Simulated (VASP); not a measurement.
# TlBr (Pm-3m) in VASP: a series of runs

Aim: see how the results for TlBr move with the level of theory and the settings. Levels: revPBE+D3(BJ), PBEsol+D4, PBE. Tasks: relaxation of cell and atoms, single point.

Everything below comes from runs of VASP 6.6.1. Logs are shortened: lines on timing, memory, paths and dates and some standing lists are left out, and cuts for length are marked.

**1. The cell of the first run**

Symmetry: Pm-3m, No. 221, cubic system. Conventional cell: a = 3.980 Å, b = 3.980 Å, c = 3.980 Å, α = 90.00°, β = 90.00°, γ = 90.00°. Tl (site symmetry m-3m) has 8 Br at 3.45 Å and 6 Tl at 3.98 Å within 4.5 Å. Br (site symmetry m-3m) has 8 Tl at 3.45 Å and 6 Br at 3.98 Å within 4.5 Å.

**2. Relaxation of cell and atoms, revPBE+D3(BJ)**

INCAR

```
SYSTEM = TlBr
PREC = Accurate
ENCUT = 500
EDIFF = 1E-7
ISMEAR = -1
SIGMA = 0.05
LREAL = .FALSE.
LASPH = .TRUE.
NELM = 120
ALGO = Normal
ISIF = 3
LWAVE = .FALSE.
LCHARG = .FALSE.
GGA = RE
IVDW = 12
IBRION = 2
NSW = 80
EDIFFG = -0.005
GGA_COMPAT = .FALSE.
NELMIN = 4
```

KPOINTS

```
regular mesh
0
G
  7 7 7
  0 0 0
```

POSCAR

```
TlBr
1.0
    3.9800000000      0.0000000000      0.0000000000
    0.0000000000      3.9800000000      0.0000000000
    0.0000000000      0.0000000000      3.9800000000
Tl Br
1 1
Direct
    0.0000000000      0.0000000000      0.0000000000
    0.5000000000      0.5000000000      0.5000000000
```

Potentials or basis: VASP PAW PBE potentials, release 64 (Tl_d, Br).

Command:

```
> cat potpaw_PBE.64/Tl_d/POTCAR potpaw_PBE.64/Br/POTCAR > POTCAR
> mpirun -np 1 vasp_std > vasp.out
```

OUTCAR:

```text
SYSTEM = TlBr
   PREC = Accurate
   ENCUT = 500
   EDIFF = 1E-7
   ISMEAR = -1
   LREAL = .FALSE.
   LASPH = .TRUE.
   NELM = 120
   ISIF = 3
   GGA = RE
   IVDW = 12
   IBRION = 2
   NSW = 80
   EDIFFG = -0.005
   NELMIN = 4
 IVDW          = 12

 ion  position               nearest neighbor table
   1  0.000  0.000  0.000-   2 3.45   2 3.45   2 3.45   2 3.45   2 3.45   2 3.45   2 3.45   2 3.45

   2  0.500  0.500  0.500-   1 3.45   1 3.45   1 3.45   1 3.45   1 3.45   1 3.45   1 3.45   1 3.45

  LATTYP: Found a simple cubic cell.
 ALAT       =     3.9800000000

  Lattice vectors:

 A1 = (   3.9800000000,   0.0000000000,   0.0000000000)
 A2 = (   0.0000000000,   3.9800000000,   0.0000000000)
 A3 = (   0.0000000000,   0.0000000000,   3.9800000000)

Analysis of symmetry for initial positions (statically):
=====================================================================
 Subroutine PRICEL returns:
 Original cell was already a primitive cell.

 Routine SETGRP: Setting up the symmetry group for a
 simple cubic supercell.

 Subroutine GETGRP returns: Found 48 space group operations
 (whereof 48 operations were pure point group operations)
 out of a pool of 48 trial point group operations.

The static configuration has the point symmetry O_h .

Analysis of symmetry for dynamics (positions and initial velocities):
=====================================================================
 Subroutine PRICEL returns:
 Original cell was already a primitive cell.

 Routine SETGRP: Setting up the symmetry group for a
 simple cubic supercell.

 Subroutine GETGRP returns: Found 48 space group operations
 (whereof 48 operations were pure point group operations)
 out of a pool of 48 trial point group operations.

The dynamic configuration has the point symmetry O_h .

 Subroutine INISYM returns: Found 48 space group operations
 (whereof 48 operations are pure point group operations),
 and found     1 'primitive' translations

----------------------------------------------------------------------------------------

                                     Primitive cell

  volume of cell :      63.0448

  direct lattice vectors                    reciprocal lattice vectors
     3.980000000  0.000000000  0.000000000     0.251256281  0.000000000  0.000000000
     0.000000000  3.980000000  0.000000000     0.000000000  0.251256281  0.000000000
     0.000000000  0.000000000  3.980000000     0.000000000  0.000000000  0.251256281

  length of vectors
     3.980000000  3.980000000  3.980000000     0.251256281  0.251256281  0.251256281

  position of ions in fractional coordinates (direct lattice)
     0.000000000  0.000000000  0.000000000
     0.500000000  0.500000000  0.500000000

  ion indices of the primitive-cell ions
   primitive index   ion index
                 1           1
                 2           2

----------------------------------------------------------------------------------------

 KPOINTS: regular mesh

Automatic generation of k-mesh.
 Grid dimensions read from file:
 generate k-points for:    7    7    7

 Generating k-lattice:

  Cartesian coordinates                     Fractional coordinates (reciprocal lattice)
     0.035893754  0.000000000  0.000000000     0.142857143  0.000000000  0.000000000
     0.000000000  0.035893754  0.000000000     0.000000000  0.142857143  0.000000000
     0.000000000  0.000000000  0.035893754     0.000000000  0.000000000  0.142857143

  Length of vectors
     0.035893754  0.035893754  0.035893754

  Shift w.r.t. Gamma in fractional coordinates (k-lattice)
     0.000000000  0.000000000  0.000000000

 Subroutine IBZKPT returns following result:
 ===========================================

 Found     20 irreducible k-points:

 Following reciprocal coordinates:
            Coordinates               Weight
  0.000000  0.000000  0.000000      1.000000
  0.142857  0.000000  0.000000      6.000000
  0.285714  0.000000  0.000000      6.000000
  0.428571  0.000000  0.000000      6.000000
  0.142857  0.142857  0.000000     12.000000
  0.285714  0.142857  0.000000     24.000000
[... 12 lines left out ...]
  0.428571  0.428571  0.285714     24.000000
  0.428571  0.428571  0.428571      8.000000
   k-points           NKPTS =     20   k-points in BZ     NKDIM =     20   number of bands    NBANDS=     14
   number of dos      NEDOS =    301   number of ions     NIONS =      2
   total plane-waves  NPLWV =  27000
   dimension x,y,z NGX =    30 NGY =   30 NGZ =   30
   dimension x,y,z NGXF=    60 NGYF=   60 NGZF=   60
   ions per type =               1   1
   NGX,Y,Z   is equivalent  to a cutoff of  12.53, 12.53, 12.53 a.u.
   NGXF,Y,Z  is equivalent  to a cutoff of  25.06, 25.06, 25.06 a.u.
 SYSTEM =  TlBr
   PREC   = accura    normal or accurate (medium, high low for compatibility)
   ISTART =      0    job   : 0-new  1-cont  2-samecut
   ICHARG =      2    charge: 1-file 2-atom 10-const
   ISPIN  =      1    spin polarized calculation?
   LNONCOLLINEAR =      F non collinear calculations
   LSORBIT =      F    spin-orbit coupling
   LASPH  =      T    aspherical Exc in radial PAW
   ENCUT  =  500.0 eV  36.75 Ry    6.06 a.u.   7.26  7.26  7.26*2*pi/ulx,y,z
   NELM   =    120;   NELMIN=  4; NELMDL= -5     # of ELM steps
   EDIFF  = 0.1E-06   stopping-criterion for ELM
   LREAL  =      F    real-space projection
   EDIFFG = -.5E-02   stopping-criterion for IOM
   NSW    =     80    number of steps for IOM
   IBRION =      2    ionic relax: 0-MD 1-quasi-New 2-CG
   NFREE  =      1    steps in history (QN), initial steepest desc. (CG)
   ISIF   =      3    stress and relaxation
   ISYM   =      2    0-nonsym 1-usesym 2-fastsym
   POTIM  = 0.5000    time-step for ionic-motion
   TEBEG  =    0.0;   TEEND  =   0.0 temperature during run
   PSTRESS=    0.0 pullay stress
   NELECT =      20.0000    total number of electrons
   NUPDOWN=      -1.0000    fix difference up-down
   EMIN   =  10.00;   EMAX   =-10.00  energy-range for DOS
   EFERMI =   0.00;   METHOD = LEGACY
   ISMEAR =    -1;   SIGMA  =   0.05  broadening in eV -4-tet -1-fermi 0-gaus
   EFERMI_NEDOS =   21; number of points for ismear=-14 and -15
   IALGO  =     38    algorithm
   IMIX   =      4    mixing-type and parameters
     AMIX     =   0.40;   BMIX     =  1.00
     AMIX_MAG =   1.60;   BMIX_MAG =  1.00
  volume/ion in A,a.u.               =      31.52       212.72
  Fermi-wavevector in a.u.,A,eV,Ry     =   1.116525  2.109926 16.961403  1.246628
  Thomas-Fermi vector in A             =   2.253140
   LORBIT       =      0    0 simple, 1 ext, 2 COOP (PROOUT), +10 PAW based schemes
   GGA     = RE    functional components
   LHFCALC =     F    Hartree Fock is set to
   AEXX    =    0.0000 exact exchange contribution
   IVDW    =    12    specifies the selected vdW correction
   LEPSILON=     F    determine dielectric tensor
   LRPA    =     F    only Hartree local field effects (RPA)
 conjugate gradient relaxation of ions
 non-spin polarized calculation
  energy-cutoff  :      500.00
  volume of cell :       63.04
 maximum number of plane-waves:      1614
 NGX is ok and might be reduce to    30
   NGX = 15   NGY = 15   NGZ = 15

--------------------------------------- Ionic step        1  -------------------------------------------

 number of electron      20.0000005 magnetization

 Free energy of the ion-electron system (eV)
  ---------------------------------------------------
  ext. energy  EPLUGINS =         0.00000000
  ---------------------------------------------------
  free energy    TOTEN  =        -4.99253726 eV

  energy without entropy =       -4.99253726  energy(sigma->0) =       -4.99253726

------------------------ aborting loop because EDIFF is reached ----------------------------------------

 Edisp (eV)   -1.01735

 E8    (eV) :    -0.7328

  FORCE on cell =-STRESS in cart. coord.  units (eV):
  Direction    XX          YY          ZZ          XY          YZ          ZX
  --------------------------------------------------------------------------------------
  -------------------------------------------------------------------------------------
  Total       0.15470     0.15470     0.15470    -0.00000     0.00000    -0.00000
  in kB       3.93156     3.93156     3.93156    -0.00000     0.00000    -0.00000
  external pressure =        3.93 kB  Pullay stress =        0.00 kB

 VOLUME and BASIS-vectors are now :
 -----------------------------------------------------------------------------
  energy-cutoff  :      500.00
  volume of cell :       63.04
      direct lattice vectors                 reciprocal lattice vectors
     3.980000000  0.000000000  0.000000000     0.251256281  0.000000000  0.000000000
     0.000000000  3.980000000  0.000000000     0.000000000  0.251256281  0.000000000
     0.000000000  0.000000000  3.980000000     0.000000000  0.000000000  0.251256281
[... 281 lines left out ...]
 POSITION                                       TOTAL-FORCE (eV/Angst)
 -----------------------------------------------------------------------------------
      4.09997      4.09997      4.09997        -0.000000      0.000000      0.000000
      2.04999      2.04999      2.04999         0.000000     -0.000000      0.000000
 -----------------------------------------------------------------------------------
    total drift:                                0.000000      0.000000      0.000000

  FREE ENERGIE OF THE ION-ELECTRON SYSTEM (eV)
  ---------------------------------------------------
  free  energy   TOTEN  =        -6.0909405291 eV

  energy  without entropy=       -6.0909405291  energy(sigma->0) =       -6.09094053

--------------------------------------- Ionic step        9  -------------------------------------------

 number of electron      19.9999991 magnetization

 Free energy of the ion-electron system (eV)
  ---------------------------------------------------
  ext. energy  EPLUGINS =         0.00000000
  ---------------------------------------------------
  free energy    TOTEN  =        -5.05080102 eV

  energy without entropy =       -5.05080102  energy(sigma->0) =       -5.05080102

 E-fermi :   2.5585     XC(G=0):  -8.3614

 val. band max:        1.4462077736   @ k =   0.4286   0.0000   0.0000
 cond. band min:       3.9737268024   @ k =   0.4286   0.0000   0.0000
 fundamental gap:      2.5275190288
 Fermi energy:         2.5584946682

 k-point     1 :       0.0000    0.0000    0.0000
  band No.  band energies     occupation
      1     -11.6445      2.00000
      2      -8.4406      2.00000
      3      -8.4406      2.00000
      4      -8.3068      2.00000
      5      -8.3068      2.00000
      6      -8.3068      2.00000
      7      -2.8375      2.00000
      8       0.6374      2.00000
      9       0.6374      2.00000
     10       0.6374      2.00000
     11       8.5383      0.00000
     12       8.5383      0.00000
     13       8.5383      0.00000
     14       8.9232      0.00000

 k-point     2 :       0.1429    0.0000    0.0000
  band No.  band energies     occupation
      1     -11.6134      2.00000
      2      -8.4394      2.00000
      3      -8.4220      2.00000
      4      -8.3147      2.00000
      5      -8.3147      2.00000
      6      -8.3061      2.00000
      7      -2.9462      2.00000
      8       0.7059      2.00000
      9       0.7071      2.00000
     10       0.7071      2.00000
[... 334 lines left out ...]
 POSITION                                       TOTAL-FORCE (eV/Angst)
 -----------------------------------------------------------------------------------
      0.00000      0.00000      0.00000        -0.000000      0.000000      0.000000
      2.05144      2.05144      2.05144         0.000000     -0.000000      0.000000
 -----------------------------------------------------------------------------------
    total drift:                                0.000000     -0.000000     -0.000000

  FREE ENERGIE OF THE ION-ELECTRON SYSTEM (eV)
  ---------------------------------------------------
  free  energy   TOTEN  =        -6.0910417595 eV

  energy  without entropy=       -6.0910417595  energy(sigma->0) =       -6.09104176

 reached required accuracy - stopping structural energy minimisation
```

Run time: 80 s. Hardware: 1 thread of Intel Xeon Platinum 8259CL at 2.50GHz (Skylake/Cascade Lake), shared host; peak memory 0.18 GiB.

Results:

```yaml
Free_energy: -6.0910 eV
Relaxed_volume: 34.53 Å³/atom
Relaxed_cell: a = 4.103 Å, b = 4.103 Å, c = 4.103 Å, α = 90.00°, β = 90.00°, γ = 90.00°
Space_group_after_relaxing_to_0.1_Å: Pm-3m (No. 221)
Energy_gained_by_relaxing: 40.6 meV/atom
Ionic_steps: 9
Pressure_after_relaxing: 0.0 GPa
Band_gap_on_the_k_mesh: 2.53 eV
Dispersion_energy_per_atom: -0.520 eV
```

Step by step:
```
step  energy change (eV)  largest force (eV/Å)  pressure (GPa)  volume (Å³)
   1              0.0000                0.0000            0.39        63.04
   2             -0.0018                0.0000            0.47        63.75
   3             -0.0242                0.0000            3.64        65.91
   4             -0.0759                0.0000           -1.03        70.37
   5             -0.0809                0.0000           -0.32        69.32
   6             -0.0810                0.0000            0.26        68.90
   7             -0.0812                0.0000           -0.03        69.09
   8             -0.0811                0.0000            0.23        68.92
   9             -0.0812                0.0000            0.00        69.07
```

Final structure:
```xyz
2
Lattice="4.1029 0.0000 0.0000 0.0000 4.1029 0.0000 0.0000 0.0000 4.1029" Properties=species:S:1:pos:R:3 pbc="T T T"
Tl    0.0000    0.0000    0.0000
Br    2.0514    2.0514    2.0514
```

Levels at points of the mesh, in eV from the valence-band top:
| k point | band 7 | band 8 | band 9 | band 10 | band 11 | band 12 | band 13 | band 14 |
| --- | --- | --- | --- | --- | --- | --- | --- | --- |
| (0.00, 0.00, 0.00) | -4.28 | -0.81 | -0.81 | -0.81 | 7.09 | 7.09 | 7.09 | 7.48 |

Caveat: the PAW data sets were made with another functional, which shifts forces and pressure a little; spin-orbit coupling is left out, which moves the levels of the heavy elements; an odd mesh through Γ misses points on the zone boundary, where band edges can lie. As with any semilocal functional, this revPBE gap is likely too small.

**3. Relaxation of cell and atoms, PBEsol+D4**

INCAR

```
SYSTEM = TlBr
ALGO = Normal
EDIFF = 1E-7
EDIFFG = -0.02
ENCUT = 500
GGA = PS
GGA_COMPAT = .False.
IBRION = 2
ISIF = 3
ISMEAR = -1
IVDW = 13
LASPH = .True.
LCHARG = .False.
LREAL = .False.
LWAVE = .False.
NELM = 120
NELMIN = 4
NSW = 80
PREC = Accurate
SIGMA = 0.05
```

KPOINTS

```
k-points
0
Gamma
  7 7 7
  0 0 0
```

POSCAR is that of step 2.

Potentials or basis: VASP PAW PBE potentials, release 64 (Tl_d, Br).

Command:

```
> cat potpaw_PBE.64/Tl_d/POTCAR potpaw_PBE.64/Br/POTCAR > POTCAR
> mpirun -np 1 vasp_std > vasp.out
```

It took 30 s on 1 thread of Intel Xeon Platinum 8259CL at 2.50GHz (Skylake/Cascade Lake), shared host; peak memory 0.18 GiB.

Results (log left out):

* Free energy: -6.4058 eV
* Relaxed volume: 31.46 Å³/atom
* Relaxed cell: a = 3.977 Å, b = 3.977 Å, c = 3.977 Å, α = 90.00°, β = 90.00°, γ = 90.00°
* Space group after relaxing (to 0.1 Å): Pm-3m (No. 221)
* Energy gained by relaxing: 0.1 meV/atom
* Ionic steps: 3
* Pressure after relaxing: 0.0 GPa
* Band gap on the k mesh: 2.19 eV
* Dispersion energy per atom: -0.192 eV

Step by step:
| step | energy change (eV) | largest force (eV/Å) | pressure (GPa) | volume (Å³) |
| --- | --- | --- | --- | --- |
| 1 | 0.0000 | 0.0000 | -0.37 | 63.04 |
| 2 | 0.0026 | 0.0000 | 1.57 | 62.38 |
| 3 | -0.0002 | 0.0000 | -0.03 | 62.92 |

Final structure:
```
Tl Br
1.0
     3.97742    0.00000    0.00000
     0.00000    3.97742    0.00000
     0.00000    0.00000    3.97742
Tl Br
1 1
Direct
  0.00000 0.00000 0.00000
  0.50000 0.50000 0.50000
```

Levels at points of the mesh, in eV from the valence-band top:
```csv
k point,band 7,band 8,band 9,band 10,band 11,band 12,band 13,band 14
"(0.00, 0.00, 0.00)",-4.54,-1.15,-1.15,-1.15,7.04,7.04,7.35,7.35
```

Caveat: the PAW data sets were made with another functional, which shifts forces and pressure a little; spin-orbit coupling is left out, which moves the levels of the heavy elements; an odd mesh through Γ misses points on the zone boundary, where band edges can lie.

**4. Single point, PBE**

INCAR

```
SYSTEM = TlBr
  PREC = Accurate
  ENCUT = 500
  EDIFF = 1E-6
  ISMEAR = -1
  SIGMA = 0.02
  LREAL = .False.
  LASPH = .True.
  NELM = 120
  ALGO = Normal
  ISIF = 2
  LWAVE = .False.
  LCHARG = .False.
  GGA = PE
  NBANDS = 17
  GGA_COMPAT = .False.
```

KPOINTS

```
Automatic mesh
0
Gamma
  6 6 6
  0 0 0
```

POSCAR is that of step 3.

Command:

```
> cat potpaw_PBE.64/Tl_d/POTCAR potpaw_PBE.64/Br/POTCAR > POTCAR
> mpirun -np 1 vasp_std > vasp.out
```

Wall time 15 s (1 thread of Intel Xeon Platinum 8259CL at 2.50GHz (Skylake/Cascade Lake), shared host); peak memory 0.17 GiB.

It converged, with:

```yaml
Free_energy: -5.5322 eV
Pressure: 1.2 GPa
Band_gap_on_the_k_mesh: 1.86 eV
```

Levels at points of the mesh, in eV from the valence-band top:
| k point | band 6 | band 7 | band 8 | band 9 | band 10 | band 11 | band 12 | band 13 | band 14 | band 15 |
| --- | --- | --- | --- | --- | --- | --- | --- | --- | --- | --- |
| (0.00, 0.00, 0.00) | -9.93 | -4.65 | -1.30 | -1.30 | -1.30 | 7.02 | 7.02 | 7.23 | 7.23 | 7.23 |
| (0.50, 0.00, 0.00) | -9.92 | -5.54 | -0.80 | -0.80 | 0.00 | 1.86 | 5.77 | 5.77 | 8.01 | 10.42 |
| (0.50, 0.50, 0.00) | -9.88 | -3.75 | -2.93 | -2.93 | -0.72 | 4.87 | 4.87 | 7.39 | 7.70 | 10.34 |
| (0.50, 0.50, 0.50) | -9.87 | -2.75 | -1.92 | -1.92 | -1.92 | 2.15 | 2.15 | 2.15 | 12.82 | 12.82 |

Caveat: spin-orbit coupling is left out, which moves the levels of the heavy elements.

**5. The runs side by side**

| task | level | cell | k mesh | smearing | gap on the mesh (eV) | pressure (GPa) | relaxed volume (Å³/atom) |
| --- | --- | --- | --- | --- | --- | --- | --- |
| relaxation of cell and atoms | revPBE+D3(BJ) | relaxed | 7 × 7 × 7 | fermi-dirac 0.05 eV | 2.53 | 0.0 | 34.53 |
| relaxation of cell and atoms | PBEsol+D4 | relaxed | 7 × 7 × 7 | fermi-dirac 0.05 eV | 2.19 | 0.0 | 31.46 |
| single point | PBE | as given | 6 × 6 × 6 | fermi-dirac 0.02 eV | 1.86 | 1.2 | - |

Alike in all rows: potentials or basis VASP PAW PBE potentials, release 64 (Tl_d, Br); no spin polarisation; cutoff (eV) 500.

Caveats: spin-orbit coupling is left out, which moves the levels of the heavy elements; the PAW data sets were made with another functional, which shifts forces and pressure a little (at least some runs); an odd mesh through Γ misses points on the zone boundary, where band edges can lie (at least some runs).

Total energies depend on the potentials used, so only differences within one code and one set of settings carry meaning.
